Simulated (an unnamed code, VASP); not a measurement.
This is a calculation of CsSnBr3 for VASP 6.6.1.

The input INCAR:

```
SYSTEM = CsSnBr3
ALGO = Normal ; EDIFF = 1E-6
ENCUT = 500 ; GGA = PS
GGA_COMPAT = .False. ; ISIF = 2
ISMEAR = -1 ; LASPH = .True.
LCHARG = .False. ; LREAL = .False.
LWAVE = .False. ; NBANDS = 30
NELM = 120 ; PREC = Accurate
SIGMA = 0.05
```

File KPOINTS:

```
k-points
0
Gamma
  5 5 5
  0 0 0
```

POSCAR

```
CsSnBr3
1.0
    5.9535249902      0.0000000000      0.0000000000
    0.0000000000      5.9535249902      0.0000000000
    0.0000000000      0.0000000000      5.9535249902
Cs Sn Br
1 1 3
Direct
    0.0000000000      0.0000000000      0.0000000000
    0.5000000000      0.5000000000      0.5000000000
    0.0000000000      0.5000000000      0.5000000000
    0.5000000000      0.5000000000      0.0000000000
    0.5000000000      0.0000000000      0.5000000000
```

Potentials or basis: VASP PAW PBE potentials, release 64 (Cs_sv, Sn_d, Br).

Run with:

```sh
$ cat potpaw_PBE.64/Cs_sv/POTCAR potpaw_PBE.64/Sn_d/POTCAR potpaw_PBE.64/Br/POTCAR > POTCAR
$ mpirun -np 1 vasp_std > vasp.out
```

**Question.** Translate it to the unnamed code. Potentials there: all-electron LAPW, scalar-relativistic.

**Answer.** As run (the cutoff follows the program's own potentials):

Contents of input.yaml:

```yaml
crystal:
  lattice:
    - [5.9535249902, 0.0, 0.0]
    - [0.0, 5.9535249902, 0.0]
    - [0.0, 0.0, 5.9535249902]
  atoms:
    - { symbol: Cs, position: [0.0, 0.0, 0.0] }
    - { symbol: Sn, position: [0.5, 0.5, 0.5] }
    - { symbol: Br, position: [0.0, 0.5, 0.5] }
    - { symbol: Br, position: [0.5, 0.5, 0.0] }
    - { symbol: Br, position: [0.5, 0.0, 0.5] }
kpoints:
  mp_grid: { grid: [5, 5, 5] }
scf:
  occupations: { method: fermi_dirac, width: 0.05 }
hamiltonian:
  xc: pbesol
  pseudopotentials: { kind: all_electron, lapw: { basis_error: 0.001 } }
output:
  forces: true
  stress: true
  eigenvalues: true
```

Potentials or basis: all-electron LAPW, scalar-relativistic.

Run with:

```sh
$ dft run input.yaml --threads 4 --pin off --max-ram 12288MiB --backend cpu --events-out ev --progress --plain --runs-dir out
```

Both were run:

|  | VASP | unnamed code | unnamed code less VASP |
| --- | --- | --- | --- |
| gap on the k mesh at the Fermi level (eV) | 1.93 | 1.93 | +0.002 |
| least direct gap on the mesh (eV) | 1.93 | 1.93 | +0.002 |
| pressure (GPa) | -1.8 | -1.8 | +0.01 |

VASP's potentials were made for PBE, not for PBEsol. The unnamed code ran all-electron here, and VASP with PAW potentials.

Spin-orbit coupling is off throughout.

Run times:

|  | VASP | unnamed code |
| --- | --- | --- |
| wall time | not given | 6.1 s |
| run on | 1 core | 4 threads |
| processor | Intel Xeon 8259CL | AMD EPYC 7R13 (Zen 3) |
| launch command | `mpirun -np 1 vasp_std > vasp.out` | `dft run input.yaml --threads 4 --pin off --max-ram 12288MiB --backend cpu --events-out ev --progress --plain --runs-dir out` |

Each time is that of a single run on a shared host, so it is rough. A run may also have computed things that aren't shown. The unnamed code was a development build.
